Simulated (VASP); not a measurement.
A run of VASP 6.6.1:

The input INCAR:

```
PREC = Accurate
ENCUT = 600
EDIFF = 1E-6
ISMEAR = 0
SIGMA = 0.1
LREAL = False
LASPH = True
NELM = 100
ALGO = Normal
ISIF = 3
LWAVE = False
LCHARG = False
GGA = PE
IBRION = 2
NSW = 90
EDIFFG = -0.04
```

File KPOINTS:

```
Automatic mesh
0
Gamma
  6 6 2
```

Contents of POSCAR:

```
Al5TeO4
1.0
    3.2618138700      0.0000000000      0.0000000000
   -1.6309069400      2.8248136800      0.0000000000
    0.0000000000      0.0000000000     13.2378029500
Al Te O
5 1 4
Direct
    0.0000000000      0.0000000000      0.0000000000
    0.0000000000      0.0000000000      0.1586972000
    0.6666666700      0.3333333300      0.3173944000
    0.3333333300      0.6666666700      0.6826056000
    0.0000000000      0.0000000000      0.8413028000
    0.0000000000      0.0000000000      0.5000000000
    0.3333333300      0.6666666700      0.9206514000
    0.6666666700      0.3333333300      0.0793486000
    0.3333333300      0.6666666700      0.2380458000
    0.6666666700      0.3333333300      0.7619542000
```

Potentials or basis: VASP PAW PBE potentials, release 64 (Al, Te, O).

The run is started by

```sh
$ cat potpaw_PBE.64/Al/POTCAR potpaw_PBE.64/Te/POTCAR potpaw_PBE.64/O/POTCAR > POTCAR
$ mpirun -np 1 vasp_std > vasp.out
```

Hardware: 1 thread of Intel(R) Xeon(R) Platinum 8488C (Sapphire Rapids), with other jobs on the host.

**Question.** Estimate the wall time of this run.

**Answer.** Run time: 31 min on 1 thread of Intel(R) Xeon(R) Platinum 8488C (Sapphire Rapids) (shared host), peak memory 0.33 GiB. Counts: scf iterations 321, k points 14, ion steps 31.
